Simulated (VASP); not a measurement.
BiB2Sb, 4 atoms in the cell. Symmetry: R3m, No. 160, trigonal system. Conventional cell: a = 3.793 Å, b = 3.793 Å, c = 18.605 Å, α = 90.00°, β = 90.00°, γ = 120.00°. Sb (site symmetry 3m) has 4 B at 2.26 to 2.31 Å within 3.0 Å. Within 3.1 Å of Bi (site symmetry 3m) lie 4 B at 2.34 to 2.39 Å. Within 3.0 Å of B (site symmetry 3m) lie 3 Sb at 2.31 Å and 1 Bi at 2.39 Å. Within 3.0 Å of B (site symmetry 3m) lie 1 Sb at 2.26 Å and 3 Bi at 2.34 Å. 

```yaml
Program: VASP 6.6.1
Task: G0W0 quasiparticle levels
Functional: PBE
Potentials_or_basis: VASP PAW PBE potentials, release 64 (Sb_d_GW, Bi_d_GW, B_GW)
Cutoff: 500 eV
k_mesh: 4 × 4 × 4
Occupations: gaussian, width 0.01 eV
Spin: no spin polarisation
Dipole_correction: no
GW_scheme: G0W0
GW_iterations: 1
Cutoff_of_the_response_function: 150
Frequency_points: 48
Empty_bands: 102
Further_INCAR_settings: ALGO = EVGW0; EDIFF = 1e-08; NBANDS = 121
```

Potentials or basis: VASP PAW PBE potentials, release 64 (Sb_d_GW, Bi_d_GW, B_GW).

Run with:

```sh
$ cat potpaw_PBE.64/Sb_d_GW/POTCAR potpaw_PBE.64/Bi_d_GW/POTCAR potpaw_PBE.64/B_GW/POTCAR > POTCAR
$ cp INCAR.step1 INCAR
$ mpirun -np 1 vasp_std > vasp.out
$ cp INCAR.step2 INCAR
$ mpirun -np 1 vasp_std > vasp.out
$ cp INCAR.step3 INCAR
$ mpirun -np 1 vasp_std > vasp.out
```

Hardware: 1 thread of Intel Xeon 8259CL, with other jobs on the host.

Q: How long does it take, and how much memory?

A: Run time: 75 min on 1 thread of Intel Xeon 8259CL (shared host), peak memory 1.4 GiB. Counts: k points 13.
